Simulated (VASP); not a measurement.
# Ni (Fm-3m) in VASP: single point with PBE+U

Aim: the single point of Ni with PBE+U.

Everything below comes from runs of VASP 6.6.1. Logs are shortened: lines on timing, memory, paths and dates and some standing lists are left out, and cuts for length are marked.

## (1) The cell of the first run

Symmetry: Fm-3m, No. 225, cubic system. Conventional cell: a = 3.536 Å, b = 3.536 Å, c = 3.536 Å, α = 90.00°, β = 90.00°, γ = 90.00°. Ni (site symmetry m-3m) has 12 Ni at 2.50 Å within 3.3 Å.

## (2) Single point, PBE+U, collinear spin, ferromagnetic start

File INCAR:

```
  PREC = Accurate
  ENCUT = 690
  EDIFF = 1E-6
  ISMEAR = 1
  SIGMA = 0.24
  LREAL = F
  LASPH = T
  NELM = 200
  ALGO = Normal
  ISIF = 2
  LWAVE = F
  LCHARG = F
  ISPIN = 2
  MAGMOM = 0.81
  LORBIT = 11
  LMAXMIX = 4
  LDAU = T
  LDAUTYPE = 2
  LDAUL = 2
  LDAUU = 1
  LDAUJ = 0
  LDAUPRINT = 1
  GGA = PE
  NBANDS = 19
  GGA_COMPAT = F
```

File KPOINTS:

```
regular mesh
0
Gamma
  3 3 3
```

File POSCAR:

```
Ni
1.0
    0.0000000000      1.7679500000      1.7679500000
    1.7679500000      0.0000000000      1.7679500000
    1.7679500000      1.7679500000      0.0000000000
Ni
1
Direct
    0.0000000000      0.0000000000      0.0000000000
```

Potentials or basis: VASP PAW PBE potentials, release 64 (Ni_sv_GW).

Command:

```bash
$ cat potpaw_PBE.64/Ni_sv_GW/POTCAR > POTCAR
$ mpirun -np 1 vasp_std > vasp.out
```

OUTCAR:

```text
PREC = Accurate
   ENCUT = 690
   EDIFF = 1E-6
   ISMEAR = 1
   LREAL = F
   LASPH = T
   NELM = 200
   ISIF = 2
   ISPIN = 2
   LORBIT = 11
   GGA = PE

 ion  position               nearest neighbor table
   1  0.000  0.000  0.000-

  LATTYP: Found a face centered cubic cell.
 ALAT       =     3.5359000000

  Lattice vectors:

 A1 = (   0.0000000000,   1.7679500000,   1.7679500000)
 A2 = (   1.7679500000,   0.0000000000,   1.7679500000)
 A3 = (   1.7679500000,   1.7679500000,   0.0000000000)

Analysis of symmetry for initial positions (statically):
=====================================================================
 Subroutine PRICEL returns:
 Original cell was already a primitive cell.

 Routine SETGRP: Setting up the symmetry group for a
 face centered cubic supercell.

 Subroutine GETGRP returns: Found 48 space group operations
 (whereof 48 operations were pure point group operations)
 out of a pool of 48 trial point group operations.

The static configuration has the point symmetry O_h .

Analysis of symmetry for dynamics (positions and initial velocities):
=====================================================================
 Subroutine PRICEL returns:
 Original cell was already a primitive cell.

 Routine SETGRP: Setting up the symmetry group for a
 face centered cubic supercell.

 Subroutine GETGRP returns: Found 48 space group operations
 (whereof 48 operations were pure point group operations)
 out of a pool of 48 trial point group operations.

The dynamic configuration has the point symmetry O_h .

Analysis of structural, dynamic, and magnetic symmetry:
=====================================================================
 Subroutine PRICEL returns:
 Original cell was already a primitive cell.

 Routine SETGRP: Setting up the symmetry group for a
 face centered cubic supercell.

 Subroutine GETGRP returns: Found 48 space group operations
 (whereof 48 operations were pure point group operations)
 out of a pool of 48 trial point group operations.

The overall configuration has the point symmetry O_h .

 Subroutine INISYM returns: Found 48 space group operations
 (whereof 48 operations are pure point group operations),
 and found     1 'primitive' translations

[... 140 lines left out ...]
  o =  0.8619  v =  0.0000  0.0000  0.0000  0.0000  0.0000  0.0000  0.0000 -1.0000 -0.0000 -0.0000      0.0000  0.0000  0.0000  0.0000  0.0000  0.0000  0.0000  0.0000  0.0000  0.0000
  o =  0.8897  v =  1.0000  0.0000  0.0000  0.0000  0.0000  0.0000  0.0000  0.0000  0.0000  0.0000      0.0000  0.0000  0.0000  0.0000  0.0000  0.0000  0.0000  0.0000  0.0000  0.0000
  o =  0.8897  v =  0.0000 -0.0072 -0.0000 -1.0000  0.0000  0.0000  0.0000  0.0000  0.0000  0.0000      0.0000  0.0000  0.0000  0.0000  0.0000  0.0000  0.0000  0.0000  0.0000  0.0000
  o =  0.8897  v =  0.0000 -1.0000  0.0000  0.0072  0.0000  0.0000  0.0000  0.0000  0.0000  0.0000      0.0000  0.0000  0.0000  0.0000  0.0000  0.0000  0.0000  0.0000  0.0000  0.0000
  o =  0.9016  v =  0.0000  0.0000  1.0000 -0.0000  0.0000  0.0000  0.0000  0.0000  0.0000  0.0000      0.0000  0.0000  0.0000  0.0000  0.0000  0.0000  0.0000  0.0000  0.0000  0.0000
  o =  0.9016  v =  0.0000  0.0000 -0.0000  0.0000  1.0000  0.0000  0.0000  0.0000  0.0000  0.0000      0.0000  0.0000  0.0000  0.0000  0.0000  0.0000  0.0000  0.0000  0.0000  0.0000

 number of electron      18.0000010 magnetization       1.1111124

 Free energy of the ion-electron system (eV)
  ---------------------------------------------------
  ext. energy  EPLUGINS =         0.00000000
  ---------------------------------------------------
  free energy    TOTEN  =        -5.57803330 eV

  energy without entropy =       -5.56670787  energy(sigma->0) =       -5.57425816

 E-fermi :   7.4297     XC(G=0): -13.8036

 val. band max:        7.4026747260   @ k =   0.3333   0.0000   0.0000
 cond. band min:       7.5896108321   @ k =   0.3333   0.3333   0.0000
 fundamental gap:      0.1869361061
 Fermi energy:         7.4296872955

 spin component 1

 k-point     1 :       0.0000    0.0000    0.0000
  band No.  band energies     occupation
      1     -96.5222      1.00000
      2     -56.7706      1.00000
      3     -56.7706      1.00000
      4     -56.7706      1.00000
      5      -1.3732      1.00000
      6       4.3369      1.00000
[... 64 lines left out ...]
      5       3.2738      1.00000
      6       3.7733      1.00000
[... 11 lines left out ...]
     18      48.3479      0.00000
     19      50.0961      0.00000
 Fermi energy:         7.4296872955

 spin component 2

 k-point     1 :       0.0000    0.0000    0.0000
  band No.  band energies     occupation
      1     -95.0665      1.00000
      2     -55.3465      1.00000
      3     -55.3465      1.00000
      4     -55.3465      1.00000
      5      -1.3850      1.00000
      6       6.1777      1.00000
[... 65 lines left out ...]
      6       4.6970      1.00000
[... 11 lines left out ...]
     18      48.5709      0.00000
     19      50.2849      0.00000

------------------------ aborting loop because EDIFF is reached ----------------------------------------

  FORCE on cell =-STRESS in cart. coord.  units (eV):
  Direction    XX          YY          ZZ          XY          YZ          ZX
  --------------------------------------------------------------------------------------
  -------------------------------------------------------------------------------------
  Total        0.3321220      0.3321220      0.3321220      0.0000000      0.0000000      0.0000000
  in kB       48.1468979     48.1468979     48.1468979      0.0000000      0.0000000      0.0000000
  external PRESSURE =      48.1468979 kB  Pullay stress =       0.0000000 kB

 VOLUME and BASIS-vectors are now :
 -----------------------------------------------------------------------------
  energy-cutoff  :      690.00
  volume of cell :       11.05
      direct lattice vectors                 reciprocal lattice vectors
     0.000000000  1.767950000  1.767950000    -0.282813428  0.282813428  0.282813428
     1.767950000  0.000000000  1.767950000     0.282813428 -0.282813428  0.282813428
     1.767950000  1.767950000  0.000000000     0.282813428  0.282813428 -0.282813428

 POSITION                                       TOTAL-FORCE (eV/Angst)
 -----------------------------------------------------------------------------------
      0.00000      0.00000      0.00000        -0.000000      0.000000     -0.000000
 -----------------------------------------------------------------------------------
    total drift:                                0.000000      0.000000     -0.000000

  FREE ENERGIE OF THE ION-ELECTRON SYSTEM (eV)
  ---------------------------------------------------
  free  energy   TOTEN  =        -5.5780332979 eV

  energy  without entropy=       -5.5667078735  energy(sigma->0) =       -5.57425816

 total charge

# of ion       s       p       d       f       tot
--------------------------------------------------
    1        2.258   6.321   7.729   0.004  16.311

 magnetization (x)

# of ion       s       p       d       f       tot
--------------------------------------------------
    1       -0.000  -0.022   1.186   0.000   1.163
```

stdout:

```text
POSCAR found type information on POSCAR Ni
 POSCAR found :  1 types and       1 ions
 scaLAPACK will be used
 LDA part: xc-table for (Slater+PW92), standard interpolation
 POSCAR, INCAR and KPOINTS ok, starting setup
 FFT: planning ... GRIDC
 FFT: planning ... GRID_SOFT
 FFT: planning ... GRID
 WAVECAR not read
 entering main loop
```

It took 7.9 s on 1 thread of Intel Xeon 6975P-C (Granite Rapids), shared host; peak memory 0.15 GiB.

What came out:

| Property | Result |
| --- | --- |
| Free energy | -5.5780 eV |
| Pressure | 4.8 GPa |
| Net moment | 1.11 μB per cell |
| Site moments | Ni +1.16 μB |
| Valence electrons inside the program's atomic spheres | Ni 16.31 |

Eigenvalues of the final occupation matrices:
```csv
site,spin,trace,eigenvalues
site 1 d,1,4.47,0.89 0.89 0.89 0.90 0.90
site 1 d,2,3.29,0.52 0.52 0.52 0.86 0.86
```

Caveat: the k points lie up to 1.03 Å⁻¹ apart, too coarse for converged energies, forces and pressures; the U is typed as a test and isn't derived for this compound.
